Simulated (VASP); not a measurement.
# In2O3 (a cell with a defect) in VASP: notebook

Runs on In2O3 (a cell with a defect). Level: PBE. Tasks: single point.

Program: VASP 6.6.1. These are calculated values, not measurements. Logs are shortened: lines on timing, memory, paths and dates and some standing lists are left out, and cuts for length are marked.

## (1) The cell of the first run

The cell holds a defect, 40 atoms: a = 8.762 Å, b = 8.762 Å, c = 8.762 Å, α = 109.47°, β = 109.47°, γ = 109.47°.

## (2) Single point, PBE

File INCAR:

```
PREC = Accurate
ENCUT = 520
EDIFF = 1E-6
ISMEAR = 0
SIGMA = 0.03
LREAL = Auto
LASPH = T
NELM = 80
ALGO = Normal
ISIF = 2
LWAVE = F
LCHARG = T
GGA = PE
LELF = T
LVHAR = T
NBANDS = 202
NELECT = 352.0545
LUSENCCL = F
```

File KPOINTS:

```
regular mesh
0
Gamma
  4 4 4
```

File POSCAR:

```
In2O3
1.0
   -5.0585000000      5.0585000000      5.0585000000
    5.0585000000     -5.0585000000      5.0585000000
    5.0585000000      5.0585000000     -5.0585000000
In O
16 24
Direct
    0.5000000000      0.5000000000      0.5000000000
    0.5000000000      0.0000000000      0.0000000000
    0.0000000000      0.5000000000      0.0000000000
    0.0000000000      0.0000000000      0.5000000000
    0.2500000000      0.7163000000      0.4663000000
    0.7500000000      0.7837000000      0.0337000000
    0.4663000000      0.2500000000      0.7163000000
    0.0337000000      0.7500000000      0.7837000000
    0.7163000000      0.4663000000      0.2500000000
    0.7837000000      0.0337000000      0.7500000000
    0.7500000000      0.2837000000      0.5337000000
    0.2500000000      0.2163000000      0.9663000000
    0.5337000000      0.7500000000      0.2837000000
    0.9663000000      0.2500000000      0.2163000000
    0.2837000000      0.5337000000      0.7500000000
    0.2163000000      0.9663000000      0.2500000000
    0.5354000000      0.7708000000      0.5470000000
    0.7238000000      0.9884000000      0.9530000000
    0.9646000000      0.5116000000      0.2354000000
    0.7762000000      0.7292000000      0.2646000000
    0.5470000000      0.5354000000      0.7708000000
    0.9530000000      0.7238000000      0.9884000000
    0.2354000000      0.9646000000      0.5116000000
    0.2646000000      0.7762000000      0.7292000000
    0.7708000000      0.5470000000      0.5354000000
    0.9884000000      0.9530000000      0.7238000000
    0.5116000000      0.2354000000      0.9646000000
    0.7292000000      0.2646000000      0.7762000000
    0.4646000000      0.2292000000      0.4530000000
    0.2762000000      0.0116000000      0.0470000000
    0.0354000000      0.4884000000      0.7646000000
    0.2238000000      0.2708000000      0.7354000000
    0.4530000000      0.4646000000      0.2292000000
    0.0470000000      0.2762000000      0.0116000000
    0.7646000000      0.0354000000      0.4884000000
    0.7354000000      0.2238000000      0.2708000000
    0.2292000000      0.4530000000      0.4646000000
    0.0116000000      0.0470000000      0.2762000000
    0.4884000000      0.7646000000      0.0354000000
    0.2708000000      0.7354000000      0.2238000000
```

Potentials or basis: VASP PAW PBE potentials, release 64 (In_d, O).

Launch:

```bash
> cat potpaw_PBE.64/In_d/POTCAR potpaw_PBE.64/O/POTCAR > POTCAR
> mpirun -np 1 vasp_std > vasp.out
```

OUTCAR:

```text
PREC = Accurate
   ENCUT = 520
   EDIFF = 1E-6
   ISMEAR = 0
   LREAL = Auto
   LASPH = T
   NELM = 80
   ISIF = 2
   GGA = PE
   NELECT = 352.0545

 ion  position               nearest neighbor table
   1  0.500  0.500  0.500-  17 2.16  21 2.16  25 2.16  29 2.16  33 2.16  37 2.16   5 3.34   7 3.34
                             9 3.34  11 3.34  13 3.34  15 3.34   8 3.83  10 3.83   6 3.83  12 3.83
   2  0.500  0.000  0.000-  18 2.16  30 2.16  27 2.16  39 2.16  36 2.16  24 2.16   6 3.34   8 3.34
                             9 3.34  12 3.34  14 3.34  15 3.34  13 3.83   7 3.83  10 3.83  16 3.83
   3  0.000  0.500  0.000-  22 2.16  34 2.16  31 2.16  19 2.16  28 2.16  40 2.16   5 3.34   8 3.34
                            10 3.34  11 3.34  14 3.34  16 3.34  12 3.83   9 3.83  15 3.83   6 3.83
   4  0.000  0.000  0.500-  26 2.16  38 2.16  20 2.16  32 2.16  35 2.16  23 2.16   6 3.34   7 3.34
                            10 3.34  12 3.34  13 3.34  16 3.34   5 3.83   8 3.83  14 3.83  15 3.83
   5  0.250  0.716  0.466-  23 2.13  24 2.13  19 2.19  17 2.19  37 2.25  40 2.25   1 3.34   3 3.34
                            15 3.36  14 3.36  13 3.36  16 3.36   2 3.83   4 3.83   7 3.84   8 3.84
   6  0.750  0.784  0.034-  21 2.13  22 2.13  18 2.19  20 2.19  38 2.25  39 2.25   2 3.34   4 3.34
                            16 3.36  14 3.36  15 3.36  13 3.36   3 3.83   1 3.83   7 3.84   8 3.84
   7  0.466  0.250  0.716-  27 2.13  28 2.13  23 2.19  21 2.19  29 2.25  32 2.25   1 3.34   4 3.34
                            15 3.36  16 3.36  11 3.36  12 3.36   2 3.83   3 3.83   6 3.84   9 3.84
   8  0.034  0.750  0.784-  25 2.13  26 2.13  22 2.19  24 2.19  30 2.25  31 2.25   2 3.34   3 3.34
                            15 3.36  16 3.36  11 3.36  12 3.36   4 3.83   1 3.83   9 3.84  10 3.84
   9  0.716  0.466  0.250-  19 2.13  20 2.13  27 2.19  25 2.19  33 2.25  36 2.25   1 3.34   2 3.34
                            11 3.36  13 3.36  14 3.36  12 3.36   4 3.83   3 3.83   8 3.84   7 3.84
  10  0.784  0.034  0.750-  17 2.13  18 2.13  26 2.19  28 2.19  34 2.25  35 2.25   3 3.34   4 3.34
                            12 3.36  13 3.36  14 3.36  11 3.36   2 3.83   1 3.83   8 3.84   7 3.84
  11  0.750  0.284  0.534-  35 2.13  36 2.13  31 2.19  29 2.19  25 2.25  28 2.25   1 3.34   3 3.34
                             9 3.36   8 3.36   7 3.36  10 3.36   4 3.83   2 3.83  14 3.84  15 3.84
[... 32 lines left out ...]
  39  0.488  0.765  0.035-  13 2.13   2 2.16  15 2.19   6 2.25
  40  0.271  0.735  0.224-  13 2.13   3 2.16  16 2.19   5 2.25

  LATTYP: Found a body centered cubic cell.
 ALAT       =    10.1170000000

  Lattice vectors:

 A1 = (  -5.0585000000,   5.0585000000,   5.0585000000)
 A2 = (   5.0585000000,  -5.0585000000,   5.0585000000)
 A3 = (   5.0585000000,   5.0585000000,  -5.0585000000)

Analysis of symmetry for initial positions (statically):
=====================================================================
 Subroutine PRICEL returns:
 Original cell was already a primitive cell.

 Routine SETGRP: Setting up the symmetry group for a
 body centered cubic supercell.

 Subroutine GETGRP returns: Found 24 space group operations
 (whereof  6 operations were pure point group operations)
 out of a pool of 48 trial point group operations.

The static configuration has the point symmetry S_6 .
 The point group associated with its full space group is T_h .

Analysis of symmetry for dynamics (positions and initial velocities):
=====================================================================
 Subroutine PRICEL returns:
 Original cell was already a primitive cell.

 Routine SETGRP: Setting up the symmetry group for a
 body centered cubic supercell.

 Subroutine GETGRP returns: Found 24 space group operations
 (whereof  6 operations were pure point group operations)
 out of a pool of 48 trial point group operations.

The dynamic configuration has the point symmetry S_6 .
 The point group associated with its full space group is T_h .

 Subroutine INISYM returns: Found 24 space group operations
 (whereof  6 operations are pure point group operations),
 and found     1 'primitive' translations

----------------------------------------------------------------------------------------

                                     Primitive cell

  volume of cell :     517.7561

  direct lattice vectors                    reciprocal lattice vectors
    -5.058500000  5.058500000  5.058500000     0.000000000  0.098843531  0.098843531
     5.058500000 -5.058500000  5.058500000     0.098843531  0.000000000  0.098843531
     5.058500000  5.058500000 -5.058500000     0.098843531  0.098843531  0.000000000

  length of vectors
     8.761579010  8.761579010  8.761579010     0.139785862  0.139785862  0.139785862

  position of ions in fractional coordinates (direct lattice)
     0.500000000  0.500000000  0.500000000
     0.500000000  0.000000000  0.000000000
     0.000000000  0.500000000  0.000000000
     0.000000000  0.000000000  0.500000000
     0.250000000  0.716300000  0.466300000
     0.750000000  0.783700000  0.033700000
[... 32 lines left out ...]
     0.488400000  0.764600000  0.035400000
     0.270800000  0.735400000  0.223800000

  ion indices of the primitive-cell ions
   primitive index   ion index
                 1           1
                 2           2
                 3           3
                 4           4
                 5           5
                 6           6
[... 32 lines left out ...]
                39          39
                40          40

----------------------------------------------------------------------------------------

 KPOINTS: regular mesh

Automatic generation of k-mesh.
 Grid dimensions read from file:
 generate k-points for:    4    4    4

 Generating k-lattice:

  Cartesian coordinates                     Fractional coordinates (reciprocal lattice)
     0.000000000  0.024710883  0.024710883     0.250000000  0.000000000  0.000000000
     0.024710883  0.000000000  0.024710883     0.000000000  0.250000000  0.000000000
     0.024710883  0.024710883  0.000000000     0.000000000  0.000000000  0.250000000

  Length of vectors
     0.034946465  0.034946465  0.034946465

  Shift w.r.t. Gamma in fractional coordinates (k-lattice)
     0.000000000  0.000000000  0.000000000

 Subroutine IBZKPT returns following result:
 ===========================================

 Found      8 irreducible k-points:

 Following reciprocal coordinates:
            Coordinates               Weight
  0.000000  0.000000  0.000000      1.000000
  0.250000  0.000000  0.000000     12.000000
  0.500000  0.000000  0.000000      6.000000
  0.250000  0.250000  0.000000     24.000000
  0.250000  0.250000  0.250000      2.000000
 -0.250000  0.250000  0.250000      6.000000
  0.500000  0.500000  0.250000     12.000000
  0.500000  0.500000  0.500000      1.000000
   k-points           NKPTS =      8   k-points in BZ     NKDIM =      8   number of bands    NBANDS=    202
   number of dos      NEDOS =    301   number of ions     NIONS =     40
   total plane-waves  NPLWV = 343000
   dimension x,y,z NGX =    70 NGY =   70 NGZ =   70
   dimension x,y,z NGXF=   140 NGYF=  140 NGZF=  140
   ions per type =              16  24
   NGX,Y,Z   is equivalent  to a cutoff of  13.28, 13.28, 13.28 a.u.
   NGXF,Y,Z  is equivalent  to a cutoff of  26.56, 26.56, 26.56 a.u.
 SYSTEM =  unknown system
   PREC   = accura    normal or accurate (medium, high low for compatibility)
   ISTART =      0    job   : 0-new  1-cont  2-samecut
   ICHARG =      2    charge: 1-file 2-atom 10-const
   ISPIN  =      1    spin polarized calculation?
   LNONCOLLINEAR =      F non collinear calculations
   LSORBIT =      F    spin-orbit coupling
   LASPH  =      T    aspherical Exc in radial PAW
   ENCUT  =  520.0 eV  38.22 Ry    6.18 a.u.  16.29 16.29 16.29*2*pi/ulx,y,z
   NELM   =     80;   NELMIN=  2; NELMDL= -5     # of ELM steps
   EDIFF  = 0.1E-05   stopping-criterion for ELM
   LREAL  =      T    real-space projection
   EDIFFG = 0.1E-04   stopping-criterion for IOM
   NSW    =      0    number of steps for IOM
   IBRION =     -1    ionic relax: 0-MD 1-quasi-New 2-CG
   NFREE  =      0    steps in history (QN), initial steepest desc. (CG)
   ISIF   =      2    stress and relaxation
   ISYM   =      2    0-nonsym 1-usesym 2-fastsym
   POTIM  = 0.5000    time-step for ionic-motion
   TEBEG  =    0.0;   TEEND  =   0.0 temperature during run
   PSTRESS=    0.0 pullay stress
   NELECT =     352.0545    total number of electrons
   NUPDOWN=      -1.0000    fix difference up-down
   EMIN   =  10.00;   EMAX   =-10.00  energy-range for DOS
   EFERMI =   0.00;   METHOD = LEGACY
   ISMEAR =     0;   SIGMA  =   0.03  broadening in eV -4-tet -1-fermi 0-gaus
   EFERMI_NEDOS =   21; number of points for ismear=-14 and -15
   IALGO  =     38    algorithm
   IMIX   =      4    mixing-type and parameters
     AMIX     =   0.40;   BMIX     =  1.00
     AMIX_MAG =   1.60;   BMIX_MAG =  1.00
  volume/ion in A,a.u.               =      12.94        87.35
  Fermi-wavevector in a.u.,A,eV,Ry     =   1.439582  2.720415 28.196660  2.072396
  Thomas-Fermi vector in A             =   2.558421
   LORBIT       =      0    0 simple, 1 ext, 2 COOP (PROOUT), +10 PAW based schemes
   GGA     = PE    functional components
   LHFCALC =     F    Hartree Fock is set to
   AEXX    =    0.0000 exact exchange contribution
   IVDW    =     0    specifies the selected vdW correction
   LEPSILON=     F    determine dielectric tensor
   LRPA    =     F    only Hartree local field effects (RPA)
 non-spin polarized calculation
 Gauss-broadening in eV      SIGMA  =   0.03
  energy-cutoff  :      520.00
  volume of cell :      517.76
 maximum number of plane-waves:     13990
 NGX is ok and might be reduce to    70

 number of electron     352.0545043 magnetization

 Free energy of the ion-electron system (eV)
  ---------------------------------------------------
  ext. energy  EPLUGINS =         0.00000000
  ---------------------------------------------------
  free energy    TOTEN  =      -221.88697019 eV

  energy without entropy =     -221.88599797  energy(sigma->0) =     -221.88648408

 E-fermi :   7.4556     XC(G=0): -11.0331

 val. band max:        6.7250171202   @ k =   0.0000   0.0000   0.0000
 cond. band min:       7.4882310453   @ k =   0.2500   0.0000   0.0000
 fundamental gap:      0.7632139251
 Fermi energy:         7.4556009199

 k-point     1 :       0.0000    0.0000    0.0000
  band No.  band energies     occupation
      1     -12.2686      2.00000
      2     -11.6449      2.00000
      3     -11.6449      2.00000
      4     -11.5945      2.00000
      5     -11.5945      2.00000
      6     -11.5945      2.00000
[... 1517 lines left out ...]
    187      11.9962      0.00000
    188      12.2088      0.00000
 [bands above 188 left out]

------------------------ aborting loop because EDIFF is reached ----------------------------------------

  FORCE on cell =-STRESS in cart. coord.  units (eV):
  Direction    XX          YY          ZZ          XY          YZ          ZX
  --------------------------------------------------------------------------------------
  -------------------------------------------------------------------------------------
  Total       28.3001220     28.3001220     28.3001220     -0.0000000      0.0000000      0.0000000
  in kB       87.5736872     87.5736872     87.5736872     -0.0000000      0.0000000      0.0000000
  external PRESSURE =      87.5736872 kB  Pullay stress =       0.0000000 kB

 VOLUME and BASIS-vectors are now :
 -----------------------------------------------------------------------------
  energy-cutoff  :      520.00
  volume of cell :      517.76
      direct lattice vectors                 reciprocal lattice vectors
    -5.058500000  5.058500000  5.058500000     0.000000000  0.098843531  0.098843531
     5.058500000 -5.058500000  5.058500000     0.098843531  0.000000000  0.098843531
     5.058500000  5.058500000 -5.058500000     0.098843531  0.098843531  0.000000000

 POSITION                                       TOTAL-FORCE (eV/Angst)
 -----------------------------------------------------------------------------------
      2.52925      2.52925      2.52925         0.000000     -0.000000     -0.000000
     -2.52925      2.52925      2.52925         0.000000     -0.000000     -0.000000
      2.52925     -2.52925      2.52925         0.000000     -0.000000     -0.000000
      2.52925      2.52925     -2.52925         0.000000     -0.000000     -0.000000
      4.71756      0.00000      2.52925         0.025884     -0.000000     -0.000000
      0.34094      0.00000      7.58775        -0.025884     -0.000000     -0.000000
[... 32 lines left out ...]
      1.57623     -1.21809      6.15923        -0.172663      0.259642     -0.112662
      3.48227     -1.21809      3.95777         0.172663      0.259642      0.112662
 -----------------------------------------------------------------------------------
    total drift:                                0.000000      0.000000      0.000000

  FREE ENERGIE OF THE ION-ELECTRON SYSTEM (eV)
  ---------------------------------------------------
  free  energy   TOTEN  =      -221.8869701910 eV

  energy  without entropy=     -221.8859979697  energy(sigma->0) =     -221.88648408
```

It took 4.8 min on 1 × NVIDIA H100 80GB with 1 thread of Intel Xeon Platinum 8481C at 2.70GHz (Sapphire Rapids), shared host; peak memory 1.8 GiB.

What came out:

```
Free energy   : -221.8870 eV
Largest force : 0.332 eV/Å
```

Forces on the atoms (eV/Å):
```
In   0.000  0.000  0.000
In   0.000  0.000  0.000
In   0.000  0.000  0.000
In   0.000  0.000  0.000
In   0.026  0.000  0.000
In  -0.026  0.000  0.000
In   0.000  0.026  0.000
In   0.000 -0.026  0.000
In   0.000  0.000  0.026
In   0.000  0.000 -0.026
In  -0.026  0.000  0.000
In   0.026  0.000  0.000
In   0.000 -0.026  0.000
In   0.000  0.026  0.000
In   0.000  0.000 -0.026
In   0.000  0.000  0.026
O    0.113 -0.173  0.260
O   -0.113  0.173  0.260
O    0.113  0.173 -0.260
O   -0.113 -0.173 -0.260
O    0.260  0.113 -0.173
O    0.260 -0.113  0.173
O   -0.260  0.113  0.173
O   -0.260 -0.113 -0.173
O   -0.173  0.260  0.113
O    0.173  0.260 -0.113
O    0.173 -0.260  0.113
O   -0.173 -0.260 -0.113
O   -0.113  0.173 -0.260
O    0.113 -0.173 -0.260
O   -0.113 -0.173  0.260
O    0.113  0.173  0.260
O   -0.260 -0.113  0.173
O   -0.260  0.113 -0.173
O    0.260 -0.113 -0.173
O    0.260  0.113  0.173
O    0.173 -0.260 -0.113
O   -0.173 -0.260  0.113
O   -0.173  0.260 -0.113
O    0.173  0.260  0.113
```

Levels at points of the mesh, in eV from the Fermi level:
```
           k point  band 174  band 175  band 176  band 177  band 178  band 179
(0.00, 0.00, 0.00)     -1.92     -1.92     -1.92     -0.73      3.54      3.57
(0.50, 0.00, 0.00)     -2.08     -1.96     -1.96      1.34      1.34      3.05
(0.50, 0.50, 0.50)     -2.15     -2.15     -2.08      2.22      2.22      2.22
```

Caveat: the cell carries a net charge on a neutralising background, which shifts energy and pressure; the cell is charged against a uniform background, so pressure and absolute levels hang on convention; spin-orbit coupling is left out, which moves the levels of the heavy elements.

[end of part 1 of 2]
